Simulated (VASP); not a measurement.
# TiO2 (C2/c) in VASP: further runs

Aim: see how the results for TiO2 move with the level of theory and the settings. Levels: r2SCAN, PBE, PBEsol. Tasks: single point.

All numbers are computed with VASP 6.6.1; they aren't measurements. Logs are shortened: lines on timing, memory, paths and dates and some standing lists are left out, and cuts for length are marked.

## Step 1: The cell of the first run

It takes space group C2/c (No. 15, monoclinic). The conventional cell has a = 5.412 Å, b = 5.413 Å, c = 5.472 Å, α = 90.00°, β = 118.77°, γ = 90.00°. Within 2.6 Å of Ti (site symmetry 2) lie 6 O at 1.93 to 2.00 Å. O (site symmetry 1) has 3 Ti at 1.93 to 2.00 Å and 2 O at 2.50 Å within 2.6 Å.

## Step 2: Single point, r2SCAN

Contents of POSCAR:

```
TiO2
1.0
    2.7060340000     -2.7066550000      0.0000000000
    2.7060340000      2.7066550000      0.0000000000
   -2.6335310000      0.0000000000      4.7966370000
Ti O
2 4
Direct
    0.8658900000      0.1341100000      0.7500000000
    0.1341100000      0.8658900000      0.2500000000
    0.0887550000      0.3312210000      0.1671490000
    0.9112450000      0.6687790000      0.8328510000
    0.6687790000      0.9112450000      0.3328510000
    0.3312210000      0.0887550000      0.6671490000
```

Contents of INCAR.step1:

```
SYSTEM = TiO2
PREC = Accurate
ENCUT = 520
ISMEAR = -1
SIGMA = 0.05
LREAL = .False.
LASPH = .True.
NELM = 100
NBANDS = 33
GGA = PE
ALGO = Normal
EDIFF = 1E-4
LWAVE = .True.
LCHARG = .False.
```

Contents of INCAR.step2:

```
SYSTEM = TiO2
PREC = Accurate
ENCUT = 520
EDIFF = 1E-6
ISMEAR = -1
SIGMA = 0.05
LREAL = .False.
LASPH = .True.
NELM = 100
ALGO = Normal
ISIF = 2
LWAVE = .False.
LCHARG = .False.
METAGGA = R2SCAN
LMIXTAU = .True.
NBANDS = 33
ISTART = 1
```

Contents of KPOINTS:

```
regular mesh
0
Gamma
  8 8 6
  0 0 0
```

Potentials or basis: VASP PAW PBE potentials, release 64 (Ti_sv, O).

The run is started by

```bash
$ cat potpaw_PBE.64/Ti_sv/POTCAR potpaw_PBE.64/O/POTCAR > POTCAR
$ cp INCAR.step1 INCAR
$ mpirun -np 1 vasp_std > vasp.out
$ cp INCAR.step2 INCAR
$ mpirun -np 1 vasp_std > vasp.out
```

OUTCAR:

```text
SYSTEM = TiO2
   PREC = Accurate
   ENCUT = 520
   EDIFF = 1E-6
   ISMEAR = -1
   LREAL = .False.
   LASPH = .True.
   NELM = 100
   ISIF = 2
   METAGGA = R2SCAN
   ISTART = 1

 ion  position               nearest neighbor table
   1  0.866  0.134  0.750-   4 1.93   6 1.93   6 1.98   4 1.98   3 2.00   5 2.00
   2  0.134  0.866  0.250-   5 1.93   3 1.93   5 1.98   3 1.98   6 2.00   4 2.00
   3  0.089  0.331  0.167-   2 1.93   2 1.98   1 2.00
   4  0.911  0.669  0.833-   1 1.93   1 1.98   2 2.00
   5  0.669  0.911  0.333-   2 1.93   2 1.98   1 2.00
   6  0.331  0.089  0.667-   1 1.93   1 1.98   2 2.00

  LATTYP: Found a base centered monoclinic cell.
 ALAT       =     5.4120680000
 B/A-ratio  =     1.0002294871
 C/A-ratio  =     1.0110809974
 COS(beta)  =    -0.4812705001

  Lattice vectors:

 A1 = (   2.7060340000,  -2.7066550000,   0.0000000000)
 A2 = (   2.7060340000,   2.7066550000,   0.0000000000)
 A3 = (  -2.6335310000,   0.0000000000,   4.7966370000)

Analysis of symmetry for initial positions (statically):
=====================================================================
 Subroutine PRICEL returns:
 Original cell was already a primitive cell.

 Routine SETGRP: Setting up the symmetry group for a
 base centered monoclinic supercell.

 Subroutine GETGRP returns: Found  4 space group operations
 (whereof  2 operations were pure point group operations)
 out of a pool of  4 trial point group operations.

The static configuration has the point symmetry S_2 .
 The point group associated with its full space group is C_2h.

Analysis of symmetry for dynamics (positions and initial velocities):
=====================================================================
 Subroutine PRICEL returns:
 Original cell was already a primitive cell.

 Routine SETGRP: Setting up the symmetry group for a
 base centered monoclinic supercell.

 Subroutine GETGRP returns: Found  4 space group operations
 (whereof  2 operations were pure point group operations)
 out of a pool of  4 trial point group operations.

The dynamic configuration has the point symmetry S_2 .
 The point group associated with its full space group is C_2h.

 Subroutine INISYM returns: Found  4 space group operations
 (whereof  2 operations are pure point group operations),
 and found     1 'primitive' translations

----------------------------------------------------------------------------------------

                                     Primitive cell

[... 100 lines left out ...]
   EDIFFG = 0.1E-04   stopping-criterion for IOM
   NSW    =      0    number of steps for IOM
   IBRION =     -1    ionic relax: 0-MD 1-quasi-New 2-CG
   NFREE  =      0    steps in history (QN), initial steepest desc. (CG)
   ISIF   =      2    stress and relaxation
   ISYM   =      2    0-nonsym 1-usesym 2-fastsym
   POTIM  = 0.5000    time-step for ionic-motion
   TEBEG  =    0.0;   TEEND  =   0.0 temperature during run
   PSTRESS=    0.0 pullay stress
   NELECT =      48.0000    total number of electrons
   NUPDOWN=      -1.0000    fix difference up-down
   EMIN   =  10.00;   EMAX   =-10.00  energy-range for DOS
   EFERMI =   0.00;   METHOD = LEGACY
   ISMEAR =    -1;   SIGMA  =   0.05  broadening in eV -4-tet -1-fermi 0-gaus
   EFERMI_NEDOS =   21; number of points for ismear=-14 and -15
   IALGO  =     38    algorithm
   IMIX   =      4    mixing-type and parameters
     AMIX     =   0.40;   BMIX     =  1.00
     AMIX_MAG =   1.60;   BMIX_MAG =  1.00
  volume/ion in A,a.u.               =      11.71        79.03
  Fermi-wavevector in a.u.,A,eV,Ry     =   1.441820  2.724644 28.284385  2.078844
  Thomas-Fermi vector in A             =   2.560409
   LORBIT       =      0    0 simple, 1 ext, 2 COOP (PROOUT), +10 PAW based schemes
   METAGGA = R2SCAN    functional components
   LHFCALC =     F    Hartree Fock is set to
   AEXX    =    0.0000 exact exchange contribution
   IVDW    =     0    specifies the selected vdW correction
   LEPSILON=     F    determine dielectric tensor
   LRPA    =     F    only Hartree local field effects (RPA)
 non-spin polarized calculation
  energy-cutoff  :      520.00
  volume of cell :       70.26
 maximum number of plane-waves:      1908
   NGX = 15   NGY = 15   NGZ = 21

 number of electron      47.9999994 magnetization

 Free energy of the ion-electron system (eV)
  ---------------------------------------------------
  ext. energy  EPLUGINS =         0.00000000
  ---------------------------------------------------
  free energy    TOTEN  =       -69.82609799 eV

  energy without entropy =      -69.82609799  energy(sigma->0) =      -69.82609799

 E-fermi :   3.9989     XC(G=0): -11.3026

 val. band max:        2.7631182273   @ k =   0.5000   0.5000   0.0000
 cond. band min:       5.2259992109   @ k =   0.0000   0.0000   0.0000
 fundamental gap:      2.4628809836
 Fermi energy:         3.9989420829

 k-point     1 :       0.0000    0.0000    0.0000
  band No.  band energies     occupation
      1     -55.9492      2.00000
      2     -55.8958      2.00000
      3     -31.3261      2.00000
      4     -31.1008      2.00000
      5     -31.1004      2.00000
      6     -31.0397      2.00000
[... 853 lines left out ...]
     32       8.7469      0.00000
     33       8.9693      0.00000

 [... further k-points ...]

------------------------ aborting loop because EDIFF is reached ----------------------------------------

  FORCE on cell =-STRESS in cart. coord.  units (eV):
  Direction    XX          YY          ZZ          XY          YZ          ZX
  --------------------------------------------------------------------------------------
  -------------------------------------------------------------------------------------
  Total       -2.2963056     -2.3151907     -2.2848876      0.0000000      0.0000000     -0.1016884
  in kB      -52.3609203    -52.7915417    -52.1005643      0.0000000      0.0000000     -2.3187248
  external PRESSURE =     -52.4176754 kB  Pullay stress =       0.0000000 kB

 VOLUME and BASIS-vectors are now :
 -----------------------------------------------------------------------------
  energy-cutoff  :      520.00
  volume of cell :       70.26
      direct lattice vectors                 reciprocal lattice vectors
     2.706034000 -2.706655000  0.000000000     0.184772253 -0.184729860  0.101446796
     2.706034000  2.706655000  0.000000000     0.184772253  0.184729860  0.101446796
    -2.633531000  0.000000000  4.796637000     0.000000000  0.000000000  0.208479399

 POSITION                                       TOTAL-FORCE (eV/Angst)
 -----------------------------------------------------------------------------------
      0.73089     -1.98068      3.59748        -0.000000     -0.095032     -0.000000
      2.04765      1.98068      1.19916        -0.000000      0.095032     -0.000000
      0.69628      0.65627      0.80175        -0.003793      0.030183     -0.195768
      2.08226     -0.65627      3.99488         0.003793     -0.030183      0.195768
      3.39903      0.65627      1.59657         0.003793      0.030183      0.195768
     -0.62049     -0.65627      3.20007        -0.003793     -0.030183     -0.195768
 -----------------------------------------------------------------------------------
    total drift:                               -0.000000      0.000000     -0.000000

  FREE ENERGIE OF THE ION-ELECTRON SYSTEM (eV)
  ---------------------------------------------------
  free  energy   TOTEN  =       -69.8260979913 eV

  energy  without entropy=      -69.8260979913  energy(sigma->0) =      -69.82609799
```

It took 23 min on 1 thread of Intel Xeon 8259CL, shared host; peak memory 0.3 GiB.

Results:

```
Free energy            : -69.8261 eV
Pressure               : -5.2 GPa
Largest force          : 0.198 eV/Å
Band gap on the k mesh : 2.46 eV (least direct gap 2.82 eV)
```

Forces in eV/Å, atoms in the order of the input:
```
Ti   0.000 -0.095  0.000
Ti   0.000  0.095  0.000
O   -0.004  0.030 -0.196
O    0.004 -0.030  0.196
O    0.004  0.030  0.196
O   -0.004 -0.030 -0.196
```

Stress tensor (GPa, compression positive):
```
-5.24  0.00 -0.23
 0.00 -5.28  0.00
-0.23  0.00 -5.21
```

Caveat: the cell stands under tension; the PAW data sets were made with another functional, which shifts forces and pressure a little.

## Step 3: Single point, PBE

This run uses another cell than the first one, of 11.67 Å³/atom.

Contents of INCAR:

```
SYSTEM = TiO2
PREC     = Accurate       ! precision mode
ENCUT    = 520            ! plane-wave cutoff, eV
EDIFF    = 1E-7           ! SCF threshold, eV
ISMEAR   = -1             ! smearing method
SIGMA    = 0.05           ! smearing width, eV
LREAL    = .FALSE.        ! projectors in reciprocal space
LASPH    = .TRUE.         ! aspherical terms in the spheres
NELM     = 80             ! most SCF steps
ALGO     = Normal         ! electronic algorithm
ISIF     = 2              ! what is computed and relaxed
LWAVE    = .FALSE.        ! write WAVECAR
LCHARG   = .FALSE.        ! write CHGCAR
GGA      = PE             ! functional
NBANDS   = 33             ! bands
```

Contents of KPOINTS:

```
Automatic mesh
0
G
  8 8 6
  0 0 0
```

Contents of POSCAR:

```
TiO2
1.0
    2.6862106863     -2.6862766882     -0.0195702524
    2.6862106863      2.6862766882     -0.0195702524
   -2.6489284731      0.0000000000      4.8690084306
Ti O
2 4
Direct
    0.8748937080      0.1251062920      0.7500000000
    0.1251062920      0.8748937080      0.2500000000
    0.0816308981      0.3314176468      0.1629502730
    0.9183691019      0.6685823532      0.8370497270
    0.6685823532      0.9183691019      0.3370497270
    0.3314176468      0.0816308981      0.6629502730
```

Potentials or basis: VASP PAW PBE potentials, release 64 (Ti_sv, O).

The run is started by

```bash
$ cat potpaw_PBE.64/Ti_sv/POTCAR potpaw_PBE.64/O/POTCAR > POTCAR
$ mpirun -np 1 vasp_std > vasp.out
```

It took 3.5 min on 1 thread of Intel Xeon Platinum 8488C (Sapphire Rapids), shared host; peak memory 0.32 GiB.

It converged, with:

| Quantity | Value |
| --- | --- |
| Free energy | -53.8647 eV |
| Pressure | 0.7 GPa |
| Largest force | 0.018 eV/Å |
| Band gap on the k mesh | 2.14 eV (least direct gap 2.42 eV) |

Forces on the atoms (eV/Å):
```
Ti   0.000  0.000  0.000
Ti   0.000  0.000  0.000
O    0.000  0.000  0.018
O    0.000  0.000 -0.018
O    0.000  0.000 -0.018
O    0.000  0.000  0.018
```

Levels at points of the mesh, in eV from the valence-band top:
| k point | band 22 | band 23 | band 24 | band 25 | band 26 | band 27 |
| --- | --- | --- | --- | --- | --- | --- |
| (0.00, 0.00, 0.00) | -0.76 | -0.39 | -0.39 | 2.14 | 2.80 | 3.99 |
| (0.50, 0.00, 0.00) | -0.85 | -0.82 | -0.61 | 3.21 | 3.48 | 3.54 |
| (0.50, 0.50, 0.00) | -1.95 | -0.02 | -0.02 | 3.24 | 3.24 | 3.71 |
| (0.00, 0.00, 0.50) | -1.21 | -0.07 | -0.07 | 2.46 | 2.46 | 3.72 |
| (0.50, 0.00, 0.50) | -0.85 | -0.82 | -0.61 | 3.21 | 3.48 | 3.54 |
| (0.50, 0.50, 0.50) | -1.95 | -0.02 | -0.02 | 3.24 | 3.24 | 3.71 |

A k mesh can miss the band edges.

## Step 4: Single point, PBEsol

This run uses another cell than the first one, of 11.31 Å³/atom.

Contents of INCAR:

```
SYSTEM = TiO2
PREC     = Accurate       ! precision mode
ENCUT    = 520            ! plane-wave cutoff, eV
EDIFF    = 1E-6           ! SCF threshold, eV
ISMEAR   = -1             ! smearing method
SIGMA    = 0.05           ! smearing width, eV
LREAL    = .FALSE.        ! projectors in reciprocal space
LASPH    = .TRUE.         ! aspherical terms in the spheres
NELM     = 100            ! most SCF steps
ALGO     = Normal         ! electronic algorithm
ISIF     = 2              ! what is computed and relaxed
LWAVE    = .FALSE.        ! write WAVECAR
LCHARG   = .FALSE.        ! write CHGCAR
GGA      = PS             ! functional
NBANDS   = 33             ! bands
```

KPOINTS is that of step 3.

Contents of POSCAR:

```
TiO2
1.0
    2.6654918876     -2.6655955068     -0.0197202933
    2.6654918876      2.6655955068     -0.0197202933
   -2.6290307530      0.0000000000      4.7958982397
Ti O
2 4
Direct
    0.8749567760      0.1250432240      0.7500000000
    0.1250432240      0.8749567760      0.2500000000
    0.0826579331      0.3324789624      0.1650339876
    0.9173420669      0.6675210376      0.8349660124
    0.6675210376      0.9173420669      0.3349660124
    0.3324789624      0.0826579331      0.6650339876
```

The run is started by

```bash
$ cat potpaw_PBE.64/Ti_sv/POTCAR potpaw_PBE.64/O/POTCAR > POTCAR
$ mpirun -np 1 vasp_std > vasp.out
```

It took 2.8 min on 1 thread of Intel Xeon Platinum 8559C (Emerald Rapids), shared host; peak memory 0.31 GiB.

The run converged. Its results:

* Free energy: -56.2175 eV
* Pressure: 0.7 GPa
* Largest force: 0.020 eV/Å
* Band gap on the k mesh: 2.12 eV (least direct gap 2.43 eV)

Forces in eV/Å, atoms in the order of the input:
```
Ti   0.000  0.000  0.000
Ti   0.000  0.000  0.000
O    0.000  0.000  0.020
O    0.000  0.000 -0.020
O    0.000  0.000 -0.020
O    0.000  0.000  0.020
```

Stress tensor (GPa, compression positive):
```
 0.69  0.00 -0.01
 0.00  0.69  0.00
-0.01  0.00  0.77
```

Levels at points of the mesh, in eV from the valence-band top:
| k point | band 22 | band 23 | band 24 | band 25 | band 26 | band 27 |
| --- | --- | --- | --- | --- | --- | --- |
| (0.00, 0.00, 0.00) | -0.74 | -0.44 | -0.43 | 2.12 | 2.87 | 4.07 |
| (0.50, 0.00, 0.00) | -0.93 | -0.80 | -0.61 | 3.28 | 3.61 | 3.62 |
| (0.50, 0.50, 0.00) | -2.06 | -0.01 | -0.01 | 3.37 | 3.37 | 3.86 |
| (0.00, 0.00, 0.50) | -1.23 | -0.07 | -0.07 | 2.49 | 2.49 | 3.83 |
| (0.50, 0.00, 0.50) | -0.93 | -0.80 | -0.61 | 3.28 | 3.61 | 3.62 |
| (0.50, 0.50, 0.50) | -2.06 | -0.01 | -0.01 | 3.37 | 3.37 | 3.86 |

Caveat: the PAW data sets were made with another functional, which shifts forces and pressure a little. A k mesh can miss the band edges.

## Step 5: Overview

| level | cell | gap on the mesh (eV) | pressure (GPa) | largest force (eV/Å) |
| --- | --- | --- | --- | --- |
| r2SCAN | a = 3.827, b = 3.827, c = 5.472 Å, angles 109.9, 109.9, 90.0°, 6 atoms, atomic positions A | 2.46 | -5.2 | 0.20 |
| PBE | a = 3.799, b = 3.799, c = 5.543 Å, angles 110.0, 110.0, 90.0°, 6 atoms, atomic positions B | 2.14 | 0.7 | 0.02 |
| PBEsol | a = 3.770, b = 3.770, c = 5.469 Å, angles 110.1, 110.1, 90.0°, 6 atoms, atomic positions C | 2.12 | 0.7 | 0.02 |

Alike in all rows: task single point; potentials or basis VASP PAW PBE potentials, release 64 (Ti_sv, O); no spin polarisation; k mesh 8 × 8 × 6; cutoff (eV) 520; smearing fermi-dirac 0.05 eV.

Caveats: the PAW data sets were made with another functional, which shifts forces and pressure a little (at least some runs); the cell stands under tension (at least some runs).

Total energies depend on the potentials used, so only differences within one code and one set of settings carry meaning.
